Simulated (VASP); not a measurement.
# Ca7F16 (a cell with a defect) in VASP: electric field gradients with PBE

Aim: the electric field gradients of Ca7F16 (a cell with a defect) with PBE.

Program: VASP 6.6.1. These are calculated values, not measurements. Logs are shortened: lines on timing, memory, paths and dates and some standing lists are left out, and cuts for length are marked.

**1. The cell of the first run**

The cell holds a defect, 23 atoms: a = 7.724 Å, b = 7.724 Å, c = 7.724 Å, α = 60.00°, β = 60.00°, γ = 60.00°.

**2. Electric field gradients, PBE, collinear spin (atoms taken out)**

The input, INCAR:

```
SYSTEM = Ca7F16
PREC     = Accurate       ! precision mode
ENCUT    = 520            ! plane-wave cutoff, eV
EDIFF    = 1E-8           ! SCF threshold, eV
ISMEAR   = -1             ! smearing method
SIGMA    = 0.01           ! smearing width, eV
LREAL    = Auto         
LASPH    = .True.         ! aspherical terms in the spheres
NELM     = 150            ! most SCF steps
ALGO     = Normal         ! electronic algorithm
ISIF     = 2              ! what is computed and relaxed
LWAVE    = .False.        ! write WAVECAR
LCHARG   = .False.        ! write CHGCAR
ISPIN    = 2              ! spin polarisation
MAGMOM   = 0 0 0 0 0 0 0 0.5 0.5 0.5 0 0.5 0 0 0 0 0 0 0.5 0 0.5 0.5 0.5 ! initial moments
LORBIT   = 11             ! projections on sites
GGA      = PE             ! functional
LEFG     = .True.       
NELECT   = 183.0        
NBANDS   = 112            ! bands
```

The input, KPOINTS:

```
Automatic mesh
0
Gamma
  3 3 3
  0 0 0
```

The input, POSCAR:

```
Ca7F16
1.0
    0.0000000000      5.4620000000      5.4620000000
    5.4620000000      0.0000000000      5.4620000000
    5.4620000000      5.4620000000      0.0000000000
Ca F
7 16
Direct
    0.0000000000      0.0000000000      0.5000000000
    0.0000000000      0.5000000000      0.0000000000
    0.0000000000      0.5000000000      0.5000000000
    0.5000000000      0.0000000000      0.0000000000
    0.5000000000      0.0000000000      0.5000000000
    0.5000000000      0.5000000000      0.0000000000
    0.5000000000      0.5000000000      0.5000000000
    0.1250000000      0.1250000000      0.1250000000
    0.1250000000      0.1250000000      0.6250000000
    0.1250000000      0.6250000000      0.1250000000
    0.1250000000      0.6250000000      0.6250000000
    0.6250000000      0.1250000000      0.1250000000
    0.6250000000      0.1250000000      0.6250000000
    0.6250000000      0.6250000000      0.1250000000
    0.6250000000      0.6250000000      0.6250000000
    0.3750000000      0.3750000000      0.3750000000
    0.3750000000      0.3750000000      0.8750000000
    0.3750000000      0.8750000000      0.3750000000
    0.3750000000      0.8750000000      0.8750000000
    0.8750000000      0.3750000000      0.3750000000
    0.8750000000      0.3750000000      0.8750000000
    0.8750000000      0.8750000000      0.3750000000
    0.8750000000      0.8750000000      0.8750000000
```

Potentials or basis: VASP PAW PBE potentials, release 64 (Ca_sv, F).

Started as:

```console
$ cat potpaw_PBE.64/Ca_sv/POTCAR potpaw_PBE.64/F/POTCAR > POTCAR
$ mpirun -np 1 vasp_std > vasp.out
```

OUTCAR:

```text
SYSTEM = Ca7F16
   PREC = Accurate
   ENCUT = 520
   EDIFF = 1E-8
   ISMEAR = -1
   LREAL = Auto
   LASPH = .True.
   NELM = 150
   ISIF = 2
   ISPIN = 2
   LORBIT = 11
   GGA = PE
   NELECT = 183.0

 ion  position               nearest neighbor table
   1  0.000  0.000  0.500-   8 2.37   9 2.37  11 2.37  13 2.37  18 2.37  20 2.37  22 2.37  23 2.37

   2  0.000  0.500  0.000-   8 2.37  10 2.37  11 2.37  14 2.37  17 2.37  20 2.37  21 2.37  23 2.37

   3  0.000  0.500  0.500-   9 2.37  10 2.37  11 2.37  15 2.37  16 2.37  20 2.37  21 2.37  22 2.37
[... 11 lines left out ...]
  10  0.125  0.625  0.125-   2 2.37   3 2.37   6 2.37
  11  0.125  0.625  0.625-   1 2.37   2 2.37   3 2.37   7 2.37
  12  0.625  0.125  0.125-   4 2.37   5 2.37   6 2.37
  13  0.625  0.125  0.625-   1 2.37   4 2.37   5 2.37   7 2.37
  14  0.625  0.625  0.125-   2 2.37   4 2.37   6 2.37   7 2.37
  15  0.625  0.625  0.625-   3 2.37   5 2.37   6 2.37   7 2.37
  16  0.375  0.375  0.375-   3 2.37   5 2.37   6 2.37   7 2.37
  17  0.375  0.375  0.875-   2 2.37   4 2.37   6 2.37   7 2.37
  18  0.375  0.875  0.375-   1 2.37   4 2.37   5 2.37   7 2.37
  19  0.375  0.875  0.875-   4 2.37   5 2.37   6 2.37
  20  0.875  0.375  0.375-   1 2.37   2 2.37   3 2.37   7 2.37
  21  0.875  0.375  0.875-   2 2.37   3 2.37   6 2.37
  22  0.875  0.875  0.375-   1 2.37   3 2.37   5 2.37
  23  0.875  0.875  0.875-   1 2.37   2 2.37   4 2.37

  LATTYP: Found a face centered cubic cell.
 ALAT       =    10.9240000000

  Lattice vectors:

 A1 = (   0.0000000000,   5.4620000000,   5.4620000000)
 A2 = (   5.4620000000,   0.0000000000,   5.4620000000)
 A3 = (   5.4620000000,   5.4620000000,   0.0000000000)

Analysis of symmetry for initial positions (statically):
=====================================================================
 Subroutine PRICEL returns:
 Original cell was already a primitive cell.

 Routine SETGRP: Setting up the symmetry group for a
 face centered cubic supercell.

 Subroutine GETGRP returns: Found 48 space group operations
 (whereof 48 operations were pure point group operations)
 out of a pool of 48 trial point group operations.

The static configuration has the point symmetry O_h .

Analysis of symmetry for dynamics (positions and initial velocities):
=====================================================================
 Subroutine PRICEL returns:
 Original cell was already a primitive cell.

 Routine SETGRP: Setting up the symmetry group for a
 face centered cubic supercell.

 Subroutine GETGRP returns: Found 48 space group operations
 (whereof 48 operations were pure point group operations)
 out of a pool of 48 trial point group operations.

The dynamic configuration has the point symmetry O_h .

Analysis of structural, dynamic, and magnetic symmetry:
=====================================================================
 Subroutine PRICEL returns:
 Original cell was already a primitive cell.

 Routine SETGRP: Setting up the symmetry group for a
 face centered cubic supercell.

 Subroutine GETGRP returns: Found 48 space group operations
 (whereof 48 operations were pure point group operations)
 out of a pool of 48 trial point group operations.

The overall configuration has the point symmetry O_h .

 Subroutine INISYM returns: Found 48 space group operations
 (whereof 48 operations are pure point group operations),
 and found     1 'primitive' translations

----------------------------------------------------------------------------------------

                                     Primitive cell

  volume of cell :     325.9005

  direct lattice vectors                    reciprocal lattice vectors
     0.000000000  5.462000000  5.462000000    -0.091541560  0.091541560  0.091541560
     5.462000000  0.000000000  5.462000000     0.091541560 -0.091541560  0.091541560
     5.462000000  5.462000000  0.000000000     0.091541560  0.091541560 -0.091541560

  length of vectors
     7.724434478  7.724434478  7.724434478     0.158554633  0.158554633  0.158554633

  position of ions in fractional coordinates (direct lattice)
     0.000000000  0.000000000  0.500000000
     0.000000000  0.500000000  0.000000000
     0.000000000  0.500000000  0.500000000
     0.500000000  0.000000000  0.000000000
     0.500000000  0.000000000  0.500000000
     0.500000000  0.500000000  0.000000000
[... 15 lines left out ...]
     0.875000000  0.875000000  0.375000000
     0.875000000  0.875000000  0.875000000
[... 111 lines left out ...]
 maximum number of plane-waves:      8801
 NGX is ok and might be reduce to    60

 number of electron     182.9999896 magnetization       1.0000012

 Free energy of the ion-electron system (eV)
  ---------------------------------------------------
  ext. energy  EPLUGINS =         0.00000000
  ---------------------------------------------------
  free energy    TOTEN  =      -124.30979029 eV

  energy without entropy =     -124.30614568  energy(sigma->0) =     -124.30796798

 E-fermi :  -1.2339     XC(G=0):  -9.3431

 val. band max:       -1.2591537657   @ k =  -0.3333   0.3333   0.0000
 cond. band min:      -1.2122026404   @ k =  -0.3333   0.3333   0.0000
 fundamental gap:      0.0469511253
 Fermi energy:        -1.2338858097

 spin component 1

 k-point     1 :       0.0000    0.0000    0.0000
  band No.  band energies     occupation
      1     -38.2586      1.00000
      2     -37.7893      1.00000
      3     -37.7675      1.00000
      4     -37.7675      1.00000
      5     -37.7675      1.00000
      6     -37.7565      1.00000
[... 413 lines left out ...]
    102       7.6685      0.00000
    103       7.6948      0.00000
 Fermi energy:        -1.2338858097

 spin component 2

 k-point     1 :       0.0000    0.0000    0.0000
  band No.  band energies     occupation
      1     -38.2585      1.00000
      2     -37.7901      1.00000
      3     -37.7683      1.00000
      4     -37.7683      1.00000
      5     -37.7683      1.00000
      6     -37.7574      1.00000
[... 413 lines left out ...]
    102       7.6746      0.00000
    103       7.6987      0.00000
 [bands above 103 left out]

------------------------ aborting loop because EDIFF is reached ----------------------------------------

  FORCE on cell =-STRESS in cart. coord.  units (eV):
  Direction    XX          YY          ZZ          XY          YZ          ZX
  --------------------------------------------------------------------------------------
  -------------------------------------------------------------------------------------
  Total        8.5417206      8.5417206      8.5417206     -0.0000000     -0.0000000      0.0000000
  in kB       41.9924158     41.9924158     41.9924158     -0.0000000     -0.0000000      0.0000000
  external PRESSURE =      41.9924158 kB  Pullay stress =       0.0000000 kB

 VOLUME and BASIS-vectors are now :
 -----------------------------------------------------------------------------
  energy-cutoff  :      520.00
  volume of cell :      325.90
      direct lattice vectors                 reciprocal lattice vectors
     0.000000000  5.462000000  5.462000000    -0.091541560  0.091541560  0.091541560
     5.462000000  0.000000000  5.462000000     0.091541560 -0.091541560  0.091541560
     5.462000000  5.462000000  0.000000000     0.091541560  0.091541560 -0.091541560

 POSITION                                       TOTAL-FORCE (eV/Angst)
 -----------------------------------------------------------------------------------
      2.73100      2.73100      0.00000        -0.000000     -0.000000      0.000000
      2.73100      0.00000      2.73100        -0.000000     -0.000000      0.000000
      5.46200      2.73100      2.73100        -0.000000     -0.000000      0.000000
      0.00000      2.73100      2.73100        -0.000000     -0.000000      0.000000
      2.73100      5.46200      2.73100        -0.000000     -0.000000      0.000000
      2.73100      2.73100      5.46200        -0.000000     -0.000000      0.000000
[... 15 lines left out ...]
      6.82750      6.82750      9.55850         0.413707      0.413707     -0.413707
      9.55850      9.55850      9.55850        -0.413707     -0.413707     -0.413707
 -----------------------------------------------------------------------------------
    total drift:                                0.000000      0.000000      0.000000

  FREE ENERGIE OF THE ION-ELECTRON SYSTEM (eV)
  ---------------------------------------------------
  free  energy   TOTEN  =      -124.3097902884 eV

  energy  without entropy=     -124.3061456805  energy(sigma->0) =     -124.30796798

 Electric field gradients (V/A^2)
---------------------------------------------------------------------
 ion       V_xx      V_yy      V_zz      V_xy      V_xz      V_yz
---------------------------------------------------------------------
   1      -1.435    -1.435     2.870    -7.894    -0.000    -0.000
   2      -1.435     2.870    -1.435    -0.000    -7.894    -0.000
   3       2.870    -1.435    -1.435    -0.000    -0.000     7.893
   4       2.870    -1.435    -1.435    -0.000    -0.000    -7.894
   5      -1.435     2.870    -1.435    -0.000     7.893    -0.000
   6      -1.435    -1.435     2.870     7.893    -0.000    -0.000
[... 15 lines left out ...]
  22       0.000     0.000    -0.000    17.796   -17.800   -17.800
  23       0.000     0.000     0.000    17.796    17.796    17.796
---------------------------------------------------------------------

 Electric field gradients after diagonalization (V/A^2)
 (convention: |V_zz| > |V_xx| > |V_yy|)
----------------------------------------------------------------------
 ion       V_xx      V_yy      V_zz     asymmetry (V_yy - V_xx)/ V_zz
----------------------------------------------------------------------
   1       6.459     2.870    -9.329       0.385
   2       6.459     2.870    -9.329       0.385
   3       6.459     2.870    -9.328       0.385
   4       6.459     2.870    -9.329       0.385
   5       6.459     2.870    -9.328       0.385
   6       6.459     2.870    -9.328       0.385
[... 15 lines left out ...]
  22     -17.801   -17.796    35.597       0.000
  23     -17.796   -17.796    35.592       0.000
----------------------------------------------------------------------

           NMR quadrupolar parameters

 Cq : quadrupolar parameter    Cq=e*Q*V_zz/h
 eta: asymmetry parameters     (V_yy - V_xx)/ V_zz
 Q  : nuclear electric quadrupole moment in mb (millibarn)
----------------------------------------------------------------------
 ion       Cq(MHz)       eta       Q (mb)
----------------------------------------------------------------------
   1      -0.023       0.385       1.000
   2      -0.023       0.385       1.000
   3      -0.023       0.385       1.000
   4      -0.023       0.385       1.000
   5      -0.023       0.385       1.000
   6      -0.023       0.385       1.000
[... 15 lines left out ...]
  22       0.086       0.000       1.000
  23       0.086       0.000       1.000
----------------------------------------------------------------------

 total charge

# of ion       s       p       d       tot
------------------------------------------
    1        2.022   5.872   0.224   8.118
    2        2.022   5.872   0.224   8.118
    3        2.022   5.872   0.224   8.118
    4        2.022   5.872   0.224   8.118
    5        2.022   5.872   0.224   8.118
    6        2.022   5.872   0.224   8.118
[... 15 lines left out ...]
   22        1.738   4.339   0.000   6.076
   23        1.738   4.339   0.000   6.076
--------------------------------------------------
tot         41.934 110.960   1.570 154.463

 magnetization (x)

# of ion       s       p       d       tot
------------------------------------------
    1       -0.000   0.000  -0.001  -0.001
    2       -0.000   0.000  -0.001  -0.001
    3       -0.000   0.000  -0.001  -0.001
    4       -0.000   0.000  -0.001  -0.001
    5       -0.000   0.000  -0.001  -0.001
    6       -0.000   0.000  -0.001  -0.001
[... 15 lines left out ...]
   22        0.001   0.101   0.000   0.102
   23        0.001   0.101   0.000   0.102
--------------------------------------------------
tot          0.007   0.889  -0.007   0.890
```

Run time: 8.1 min. Hardware: 1 thread of Intel Xeon 6975P-C (Granite Rapids), shared host; peak memory 0.74 GiB.

Results:

- Free energy: -124.3098 eV
- Largest force: 0.717 eV/Å
- Net moment: 1.00 μB per cell
- Site moments: Ca -0.00, +0.00 (each value once); F +0.10, +0.01 (each value once) μB
- Largest electric field gradient by atom: Ca -9.3, -0.0 (each value once); F +35.6, +6.4 (each value once) V/Å²
- Valence electrons inside the program's atomic spheres: Ca 8.12; F 6.08, 6.13 (each value once)

Forces in eV/Å, atoms in the order of the input:
```
Ca   0.000  0.000  0.000
Ca   0.000  0.000  0.000
Ca   0.000  0.000  0.000
Ca   0.000  0.000  0.000
Ca   0.000  0.000  0.000
Ca   0.000  0.000  0.000
Ca   0.000  0.000  0.000
F    0.414  0.414  0.414
F   -0.414 -0.414  0.414
F   -0.414  0.414 -0.414
F   -0.089  0.089  0.089
F    0.414 -0.414 -0.414
F    0.089 -0.089  0.089
F    0.089  0.089 -0.089
F   -0.089 -0.089 -0.089
F    0.089  0.089  0.089
F   -0.089 -0.089  0.089
F   -0.089  0.089 -0.089
F   -0.414  0.414  0.414
F    0.089 -0.089 -0.089
F    0.414 -0.414  0.414
F    0.414  0.414 -0.414
F   -0.414 -0.414 -0.414
```

Electric field gradients, principal values (V/Å²):
| atom | least | middle | greatest (by size) |
| --- | --- | --- | --- |
| 1 Ca | 2.870 | 6.459 | -9.329 |
| 2 Ca | 2.870 | 6.459 | -9.329 |
| 3 Ca | 2.870 | 6.459 | -9.328 |
| 4 Ca | 2.870 | 6.459 | -9.329 |
| 5 Ca | 2.870 | 6.459 | -9.328 |
| 6 Ca | 2.870 | 6.459 | -9.328 |
| 7 Ca | 0.000 | 0.000 | -0.001 |
| 8 F | -17.796 | -17.796 | 35.592 |
| 9 F | -17.796 | -17.801 | 35.597 |
| 10 F | -17.796 | -17.801 | 35.597 |
| 11 F | -3.197 | -3.202 | 6.399 |
| 12 F | -17.796 | -17.801 | 35.597 |
| 13 F | -3.197 | -3.202 | 6.399 |
| 14 F | -3.197 | -3.202 | 6.399 |
| 15 F | -3.197 | -3.197 | 6.395 |
| 16 F | -3.197 | -3.197 | 6.395 |
| 17 F | -3.197 | -3.202 | 6.399 |
| 18 F | -3.197 | -3.202 | 6.399 |
| 19 F | -17.796 | -17.801 | 35.597 |
| 20 F | -3.197 | -3.202 | 6.399 |
| 21 F | -17.796 | -17.801 | 35.597 |
| 22 F | -17.796 | -17.801 | 35.597 |
| 23 F | -17.796 | -17.796 | 35.592 |

Caveat: the cell carries a net charge on a neutralising background, which shifts energy and pressure; the cell differs from its parent crystal (atoms taken out); the cell is charged against a uniform background, so pressure and absolute levels hang on convention; without QUAD_EFG the Cq values of the log hold for a quadrupole moment of 1 mb, not for the nuclei.
